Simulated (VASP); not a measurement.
Runs of VASP 6.6.1 on Ge2Sb2Te5. The structure is that of space group P-3m1 (No. 164), or close to it. The cells are those of the table. 

```tsv
cell	gap on the mesh (eV)	pressure (GPa)	largest force (eV/Å)
a = 4.359, b = 4.359, c = 16.389 Å, angles 90.0, 90.0, 120.0°, 9 atoms	none	(a)	0.56
a = 4.150, b = 4.150, c = 21.134 Å, angles 90.0, 90.0, 120.0°, 9 atoms	none	-3.7	1.13
a = 4.448, b = 4.448, c = 15.740 Å, angles 90.0, 90.0, 120.0°, 9 atoms	none	2.2	0.59
a = 4.321, b = 4.321, c = 19.492 Å, angles 90.0, 90.0, 120.0°, 9 atoms	none	-3.7	0.71
a = 4.271, b = 4.271, c = 17.066 Å, angles 90.0, 90.0, 120.0°, 9 atoms	none	2.7	0.47
```

Alike in all rows: task single point; level PBE; potentials or basis VASP PAW PBE potentials, release 64 (Ge_d, Sb, Te); no spin polarisation; k mesh 12 × 12 × 2; cutoff (eV) 520; smearing gaussian 0.03 eV.

Task: Fill in the values left out.

Result: (a) 2.5.

Caveats: spin-orbit coupling is left out, which moves the levels of the heavy elements; this functional lacks dispersion, which binds layers or chains, so the pressure and a relaxed spacing across them are unreliable (at least some runs); the stress differs along the axes, from -8 to -2 GPa (at least some runs); forces of over 1 eV/Å act on the atoms, so gaps and moduli don't describe the material at rest (at least some runs); the cell stands under tension (at least some runs).

A k mesh can miss the band edges, and the runs leave out spin-orbit coupling on Ge, Sb, Te.

A gap of «none» marks levels without a gap at the run's occupations.

Cost: 5 timed runs behind this (PBE single point; inputs of 9 atoms) needed 4.9 to 14 min of wall time each (median 6.2 min), on one MPI rank of Intel Xeon 6975P-C (Granite Rapids) or Intel Xeon Platinum 8559C (Emerald Rapids). Launch command: `mpirun -np 1 vasp_std > vasp.out`. The hosts were shared, so the times are rough.
